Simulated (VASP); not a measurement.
# GaN (Cm) in VASP: further runs, part 2 of 2

VASP 6.6.1. Earlier steps stand in the parts before.

## 5. Single point, PBE

The input, INCAR:

```
SYSTEM = GaN
PREC     = Accurate       ! precision mode
ENCUT    = 520            ! plane-wave cutoff, eV
EDIFF    = 1E-6           ! SCF threshold, eV
ISMEAR   = 0              ! smearing method
SIGMA    = 0.05           ! smearing width, eV
LREAL    = .False.        ! projectors in reciprocal space
LASPH    = .True.         ! aspherical terms in the spheres
NELM     = 100            ! most SCF steps
ALGO     = Normal         ! electronic algorithm
ISIF     = 2              ! what is computed and relaxed
LWAVE    = .False.        ! write WAVECAR
LCHARG   = .True.         ! write CHGCAR
GGA      = PE             ! functional
LELF     = .True.         ! ELF
LVHAR    = .True.       
NBANDS   = 66             ! bands
```

The input, KPOINTS:

```
regular mesh
0
Gamma
  10 10 2
  0 0 0
```

The input, POSCAR:

```
GaN
1.0
    2.2535006075     -2.2535006075      0.0000000000
    2.2535006075      0.0000000000     -2.2535006075
   11.2675030375      7.8872521262      7.8872521262
Ga N
6 6
Direct
    0.6354333333      0.6354333333      0.0624666667
   -0.4479000000     -0.4479000000      0.8958000000
    0.2187666667      0.2187666667      0.2291333333
    0.3854333333      0.3854333333      0.5624666667
   -0.1979000000     -0.1979000000      0.3958000000
   -0.0312333333     -0.0312333333      0.7291333333
    0.4479333333      0.4479333333      0.4374666667
    0.8646000000      0.8646000000      0.2708000000
    0.0312666667      0.0312666667      0.6041333333
    0.1979333333      0.1979333333      0.9374666667
   -0.3854000000     -0.3854000000      0.7708000000
    0.2812666667      0.2812666667      0.1041333333
```

Potentials or basis: VASP PAW PBE potentials, release 64 (Ga_d, N).

Started as:

```
$ cat potpaw_PBE.64/Ga_d/POTCAR potpaw_PBE.64/N/POTCAR > POTCAR
$ mpirun -np 1 vasp_std > vasp.out
```

OUTCAR:

```text
SYSTEM = GaN
   PREC = Accurate
   ENCUT = 520
   EDIFF = 1E-6
   ISMEAR = 0
   LREAL = .False.
   LASPH = .True.
   NELM = 100
   ISIF = 2
   GGA = PE

 ion  position               nearest neighbor table
   1  0.635  0.635  0.062-  12 1.95  12 1.95  12 1.95   2 2.76
   2  0.552  0.552  0.896-  11 1.95  10 1.95  10 1.95  10 1.95   1 2.76
   3  0.219  0.219  0.229-  12 1.95   8 1.95   8 1.95   8 1.95
   4  0.385  0.385  0.562-   9 1.95   9 1.95   9 1.95   7 1.95
   5  0.802  0.802  0.396-   8 1.95   7 1.95   7 1.95   7 1.95
   6  0.969  0.969  0.729-   9 1.95  11 1.95  11 1.95  11 1.95
   7  0.448  0.448  0.437-   4 1.95   5 1.95   5 1.95   5 1.95
   8  0.865  0.865  0.271-   5 1.95   3 1.95   3 1.95   3 1.95
   9  0.031  0.031  0.604-   4 1.95   4 1.95   4 1.95   6 1.95
  10  0.198  0.198  0.937-   2 1.95   2 1.95   2 1.95
  11  0.615  0.615  0.771-   2 1.95   6 1.95   6 1.95   6 1.95
  12  0.281  0.281  0.104-   1 1.95   1 1.95   1 1.95   3 1.95

  LATTYP: Found a face centered orthorhombic cell.
 ALAT       =     3.1869311219
 B/A-ratio  =     1.7320508076
 C/A-ratio  =     9.7979589711

  Lattice vectors:

 A1 = (  11.2675030375,   7.8872521262,   7.8872521262)
 A2 = (   9.0140024300,   7.8872521262,  10.1407527337)
 A3 = (   2.2535006075,  -2.2535006075,   0.0000000000)

Analysis of symmetry for initial positions (statically):
=====================================================================
 Subroutine PRICEL returns:
 Original cell was already a primitive cell.

 Routine SETGRP: Setting up the symmetry group for a
 face centered orthorhombic supercell.

 Subroutine GETGRP returns: Found  2 space group operations
 (whereof  2 operations were pure point group operations)
 out of a pool of  8 trial point group operations.

The static configuration has the point symmetry C_1h.

Analysis of symmetry for dynamics (positions and initial velocities):
=====================================================================
[... 182 lines left out ...]
   LRPA    =     F    only Hartree local field effects (RPA)
 non-spin polarized calculation
 Gauss-broadening in eV      SIGMA  =   0.05
  energy-cutoff  :      520.00
  volume of cell :      137.33
 maximum number of plane-waves:      3731
   NGX = 11   NGY = 11   NGZ = 59

 number of electron     107.9999983 magnetization

 Free energy of the ion-electron system (eV)
  ---------------------------------------------------
  ext. energy  EPLUGINS =         0.00000000
  ---------------------------------------------------
  free energy    TOTEN  =       -71.56591808 eV

  energy without entropy =      -71.56591808  energy(sigma->0) =      -71.56591808

 E-fermi :   5.8448     XC(G=0): -11.6958

 val. band max:        5.5840410475   @ k =   0.0000   0.0000   0.0000
 cond. band min:       6.7424211701   @ k =   0.0000   0.0000   0.0000
 fundamental gap:      1.1583801226
 Fermi energy:         5.8448117813

 k-point     1 :       0.0000    0.0000    0.0000
  band No.  band energies     occupation
      1     -10.7787      2.00000
      2     -10.4435      2.00000
      3     -10.2538      2.00000
      4      -9.9550      2.00000
      5      -9.7465      2.00000
      6      -9.4173      2.00000
[... 1645 lines left out ...]
     65      13.4335      0.00000
     66      13.6008      0.00000

 [... further k-points ...]

------------------------ aborting loop because EDIFF is reached ----------------------------------------

  FORCE on cell =-STRESS in cart. coord.  units (eV):
  Direction    XX          YY          ZZ          XY          YZ          ZX
  --------------------------------------------------------------------------------------
  -------------------------------------------------------------------------------------
  Total        7.0613630      1.9553258      1.9553258      1.0795647      1.4576111      1.0795642
  in kB       82.3843718     22.8126337     22.8126337     12.5951976     17.0058356     12.5951909
  external PRESSURE =      42.6698797 kB  Pullay stress =       0.0000000 kB

 VOLUME and BASIS-vectors are now :
 -----------------------------------------------------------------------------
  energy-cutoff  :      520.00
  volume of cell :      137.33
      direct lattice vectors                 reciprocal lattice vectors
     2.253500607 -2.253500607  0.000000000     0.129428262 -0.314325779  0.129428262
     2.253500607  0.000000000 -2.253500607     0.129428262  0.129428262 -0.314325779
    11.267503037  7.887252126  7.887252126     0.036979503  0.036979503  0.036979503

 POSITION                                       TOTAL-FORCE (eV/Angst)
 -----------------------------------------------------------------------------------
      3.56774     -0.93926     -0.93926        -0.165439     -0.250684     -0.250684
     12.58174      5.82124      5.82124        -0.674377     -0.069468     -0.069468
      3.56774      1.31424      1.31424         0.213092      0.098350      0.098350
      8.07474      3.56774      3.56774         0.083682      0.083571      0.083571
      8.07474      1.31424      1.31424         0.086792      0.084567      0.084567
     12.58174      3.56774      3.56774         0.100134      0.095157      0.095157
      6.94799      2.44099      2.44099        -0.080637     -0.083889     -0.083889
      6.94799      0.18749      0.18749        -0.054613     -0.068519     -0.068519
      6.94799      4.69449      4.69449        -0.084509     -0.085644     -0.085644
     11.45499      6.94799      6.94799         0.117110      0.377922      0.377922
     11.45499      4.69449      4.69449        -0.113596     -0.137246     -0.137246
      2.44099      0.18749      0.18749         0.572361     -0.044117     -0.044117
 -----------------------------------------------------------------------------------
    total drift:                               -0.000328      0.001131      0.001131

  FREE ENERGIE OF THE ION-ELECTRON SYSTEM (eV)
  ---------------------------------------------------
  free  energy   TOTEN  =       -71.5659180785 eV

  energy  without entropy=      -71.5659180785  energy(sigma->0) =      -71.56591808
```

OSZICAR:

```text
N       E                     dE             d eps       ncg     rms          rms(c)
DAV:   1     0.140792052540E+04    0.14079E+04   -0.46327E+04  9116   0.306E+03
DAV:   2     0.254886887233E+03   -0.11530E+04   -0.10941E+04  8192   0.827E+02
DAV:   3    -0.512854665805E+02   -0.30617E+03   -0.29246E+03  9942   0.262E+02
DAV:   4    -0.817417831797E+02   -0.30456E+02   -0.29952E+02  9726   0.856E+01
DAV:   5    -0.836066652572E+02   -0.18649E+01   -0.18577E+01 11588   0.220E+01    0.188E+01
DAV:   6    -0.710427971592E+02    0.12564E+02   -0.41915E+01 14788   0.626E+01    0.509E+00
DAV:   7    -0.716456035426E+02   -0.60281E+00   -0.75817E+00  9520   0.129E+01    0.474E+00
DAV:   8    -0.715777044653E+02    0.67899E-01   -0.56483E-01 12376   0.105E+01    0.178E+00
DAV:   9    -0.715650086658E+02    0.12696E-01   -0.14358E-01 11200   0.465E+00    0.607E-01
DAV:  10    -0.715656439827E+02   -0.63532E-03   -0.32436E-02 10456   0.185E+00    0.326E-01
DAV:  11    -0.715655414817E+02    0.10250E-03   -0.76893E-03 11984   0.113E+00    0.105E-01
DAV:  12    -0.715658406303E+02   -0.29915E-03   -0.25607E-03 11696   0.462E-01    0.651E-02
DAV:  13    -0.715659136097E+02   -0.72979E-04   -0.69079E-04  9552   0.276E-01    0.579E-02
DAV:  14    -0.715659277125E+02   -0.14103E-04   -0.92115E-05 10104   0.156E-01    0.417E-02
DAV:  15    -0.715659168749E+02    0.10838E-04   -0.59631E-05 12936   0.101E-01    0.108E-02
DAV:  16    -0.715659179287E+02   -0.10537E-05   -0.20103E-05 12712   0.366E-02    0.386E-03
DAV:  17    -0.715659180785E+02   -0.14984E-06   -0.35617E-06  7976   0.180E-02
   1 F= -.71565918E+02 E0= -.71565918E+02  d E =-.216928E-15
```

Run time: 8.9 min. Hardware: 1 thread of AMD EPYC 9R45 (Zen 5), shared host; peak memory 0.47 GiB.

What came out:

```yaml
Free_energy: -71.5659 eV
Pressure: 4.3 GPa
Largest_force: 0.681 eV/Å
Band_gap_on_the_k_mesh: 1.16 eV
```

Forces in eV/Å, atoms in the order of the input:
```
Ga  -0.165 -0.251 -0.251
Ga  -0.674 -0.069 -0.069
Ga   0.213  0.098  0.098
Ga   0.084  0.084  0.084
Ga   0.087  0.085  0.085
Ga   0.100  0.095  0.095
N   -0.081 -0.084 -0.084
N   -0.055 -0.069 -0.069
N   -0.085 -0.086 -0.086
N    0.117  0.378  0.378
N   -0.114 -0.137 -0.137
N    0.572 -0.044 -0.044
```

Levels at points of the mesh, in eV from the valence-band top:
```csv
k point,band 50,band 51,band 52,band 53,band 54,band 55,band 56,band 57,band 58,band 59
"(0.00, 0.00, 0.00)",-0.44,-0.43,-0.20,-0.17,0.00,1.16,2.74,3.03,4.03,4.12
"(0.50, 0.00, 0.00)",-2.06,-1.87,-1.63,-1.24,-0.75,2.56,3.53,3.92,4.62,5.04
"(0.50, 0.50, 0.00)",-1.83,-1.70,-1.70,-1.20,-0.99,2.57,3.35,3.74,4.74,5.09
"(0.00, 0.00, 0.50)",-0.63,-0.50,-0.39,-0.19,-0.09,1.69,2.13,3.56,3.70,4.21
"(0.50, 0.00, 0.50)",-2.01,-1.66,-1.56,-1.24,-0.79,2.59,3.27,4.26,4.55,5.02
"(0.50, 0.50, 0.50)",-2.15,-2.12,-1.50,-1.25,-0.81,2.49,3.25,4.21,4.36,4.88
```

Caveat: the cell stands under pressure.

## 6. Single point, PBE

The input, INCAR:

```
PREC = Accurate
ENCUT = 520
EDIFF = 1E-6
ISMEAR = 0
SIGMA = 0.05
LREAL = False
LASPH = True
NELM = 80
ALGO = Normal
ISIF = 2
LWAVE = False
LCHARG = False
GGA = PE
NBANDS = 66
```

The input, KPOINTS:

```
regular mesh
0
Gamma
  10 10 2
```

The input, POSCAR:

```
GaN
1.0
    2.2535006075     -2.2535006075      0.0000000000
    2.2535006075      0.0000000000     -2.2535006075
   13.1455704438      6.9482184231      6.9482184231
Ga N
6 6
Direct
    0.6094034733      0.6094034733      0.0624666667
   -0.8211798600     -0.8211798600      0.8958000000
    0.1232868067      0.1232868067      0.2291333333
    0.1510534733      0.1510534733      0.5624666667
   -0.3628298600     -0.3628298600      0.3958000000
   -0.3350631933     -0.3350631933      0.7291333333
    0.2656409733      0.2656409733      0.4374666667
    0.7517576400      0.7517576400      0.2708000000
   -0.2204756933     -0.2204756933      0.6041333333
   -0.1927090267     -0.1927090267      0.9374666667
   -0.7065923600     -0.7065923600      0.7708000000
    0.2378743067      0.2378743067      0.1041333333
```

Potentials or basis: VASP PAW PBE potentials, release 64 (Ga_d, N).

Started as:

```
$ cat potpaw_PBE.64/Ga_d/POTCAR potpaw_PBE.64/N/POTCAR > POTCAR
$ mpirun -np 1 vasp_std > vasp.out
```

Run time: 7.4 min. Hardware: 1 thread of Intel Xeon Platinum 8488C (Sapphire Rapids), shared host; peak memory 0.5 GiB.

It converged, with:

```yaml
Free_energy: -72.6928 eV
Pressure: 4.8 GPa
Largest_force: 0.759 eV/Å
Band_gap_on_the_k_mesh: 1.62 eV
```

Forces in eV/Å, atoms in the order of the input:
```
Ga   0.264 -0.403 -0.403
Ga   0.003 -0.050 -0.050
Ga   0.040  0.015  0.015
Ga   0.018  0.017  0.017
Ga   0.020  0.016  0.016
Ga   0.027  0.013  0.013
N   -0.016 -0.017 -0.017
N    0.001 -0.022 -0.022
N   -0.022 -0.015 -0.015
N   -0.355  0.474  0.474
N   -0.078  0.004  0.004
N    0.099 -0.032 -0.032
```

Stress tensor (GPa, compression positive):
```
 5.90  0.83  0.83
 0.83  4.21 -1.70
 0.83 -1.70  4.21
```

Levels at points of the mesh, in eV from the valence-band top:
```csv
k point,band 50,band 51,band 52,band 53,band 54,band 55,band 56,band 57,band 58,band 59
"(0.00, 0.00, 0.00)",-0.31,-0.31,-0.12,-0.04,0.00,1.62,3.21,3.26,4.37,4.38
"(0.50, 0.00, 0.00)",-1.94,-1.56,-1.46,-1.18,-1.12,3.64,3.69,4.68,4.98,5.29
"(0.50, 0.50, 0.00)",-2.15,-1.54,-1.51,-1.03,-0.89,3.15,4.35,4.39,4.71,5.66
"(0.00, 0.00, 0.50)",-0.53,-0.22,-0.16,-0.12,-0.09,2.25,2.33,3.95,3.98,4.51
"(0.50, 0.00, 0.50)",-2.27,-1.58,-1.51,-1.14,-0.95,3.32,4.36,4.45,4.46,5.50
"(0.50, 0.50, 0.50)",-1.96,-1.42,-1.20,-1.19,-1.14,3.43,3.62,5.00,5.11,5.31
```

Caveat: the cell stands under pressure.

## 7. Overview

```tsv
cell	gap on the mesh (eV)	pressure (GPa)	largest force (eV/Å)
a = 3.187, b = 3.187, c = 15.941 Å, angles 79.9, 79.9, 60.0°, 12 atoms	1.30	3.7	0.82
a = 3.187, b = 3.187, c = 15.640 Å, angles 87.1, 87.1, 60.0°, 12 atoms	1.27	4.7	1.42
a = 3.187, b = 3.187, c = 16.276 Å, angles 75.8, 75.8, 60.0°, 12 atoms	1.47	4.2	1.39
a = 3.187, b = 3.187, c = 15.855 Å, angles 81.3, 81.3, 60.0°, 12 atoms	1.16	4.3	0.68
a = 3.187, b = 3.187, c = 16.412 Å, angles 74.5, 74.5, 60.0°, 12 atoms	1.62	4.8	0.76
```

Alike in all rows: task single point; level PBE; potentials or basis VASP PAW PBE potentials, release 64 (Ga_d, N); no spin polarisation; k mesh 10 × 10 × 2; cutoff (eV) 520; smearing gaussian 0.05 eV.

Caveats: the cell stands under pressure; forces of over 1 eV/Å act on the atoms, so gaps and moduli don't describe the material at rest (at least some runs).

Absolute energies hang on the potentials; compare differences alone.
